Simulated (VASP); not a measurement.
YPdCl5, 7 atoms in the cell. The structure is tetragonal, space group P4/mmm (No. 123). The conventional cell has a = 4.349 Å, b = 4.349 Å, c = 9.453 Å, α = 90.00°, β = 90.00°, γ = 90.00°. Within 3.6 Å of Y (site symmetry 4/mmm) lie 8 Cl at 2.74 Å. Within 4.0 Å of Pd (site symmetry 4/mmm) lie 12 Cl at 3.08 to 3.76 Å. Cl (site symmetry 2mm) has 2 Y at 2.74 Å and 5 Cl at 3.08 to 3.32 Å within 3.6 Å. Cl (site symmetry 4/mmm) has 4 Pd at 3.08 Å and 8 Cl at 3.76 Å within 4.0 Å. 

```yaml
Program: VASP 6.6.1
Task: relaxation of cell and atoms
Functional: PBE
Potentials_or_basis: VASP PAW PBE potentials, release 64 (Y_sv, Pd, Cl)
Cutoff: 600 eV
k_mesh: 10 × 10 × 4
Occupations: gaussian, width 0.1 eV
Spin: collinear spin
Starting_moments: "[0.0, 1.02, 0.0, 0.0, 0.0, 0.0, 0.22] μB"
Dipole_correction: no
Further_INCAR_settings: ALGO = Normal; EDIFF = 1e-07; IBRION = 2; EDIFFG = -0.01; NSW = 100; ISIF = 3
```

Potentials or basis: VASP PAW PBE potentials, release 64 (Y_sv, Pd, Cl).

Command:

```bash
$ cat potpaw_PBE.64/Y_sv/POTCAR potpaw_PBE.64/Pd/POTCAR potpaw_PBE.64/Cl/POTCAR > POTCAR
$ mpirun -np 4 vasp_std > vasp.out
```

Hardware: 4 MPI ranks on Intel(R) Xeon(R) 6975P-C (Granite Rapids), on a shared host.

**Question.** Estimate the wall time of this run.

**Answer.** It took 4.2 min on 4 MPI ranks on Intel(R) Xeon(R) 6975P-C (Granite Rapids), with other jobs on the host, peak memory 0.95 GiB a rank. Counts: scf iterations 34, k points 63, ion steps 2.
